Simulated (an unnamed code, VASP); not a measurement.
SnO2 in VASP and in the unnamed code

```xyz
3
Lattice="1.6693 0.9638 4.9556 -1.6693 0.9638 4.9556 0.0000 -1.9275 4.9556" Properties=species:S:1:pos:R:3 pbc="T T T"
Sn    0.0000    0.0000    7.4333
O     0.0000    0.0000    3.5259
O     0.0000    0.0000   11.3407
```

Alike in both runs: task single point; functional r2SCAN; k mesh 8 × 8 × 8; no spin polarisation.

```csv
,VASP,unnamed code
version,VASP 6.6.1,unnamed code
potentials or method,"VASP PAW PBE potentials, release 64 (Sn_d, O), cutoff 520 eV","plane waves, PAW"
occupations,"gaussian, width 0.01 eV",fixed
valence electrons in the cell,26,26
```

```csv
,VASP,unnamed code,unnamed code less VASP
pressure (GPa),-16.7,-17.3,-0.65
"traceless stress, the component that is largest in VASP (GPa)",5.02,5.44,+0.416
```

VASP's potentials were made for PBE, not for r2SCAN.

Time and hardware:

|  | VASP | unnamed code |
| --- | --- | --- |
| wall time | not given | 7.5 s |
| run on | 1 core | 1 thread |
| processor | Intel Xeon Platinum 8559C (Emerald Rapids) | Intel Xeon at 2.3 GHz |
| launch command | `mpirun -np 1 vasp_std > vasp.out` | not recorded |

Each time is that of a single run on a shared host, so it is rough. A run may also have computed things that aren't shown. The unnamed code was a development build. These times show the scale of the cost.
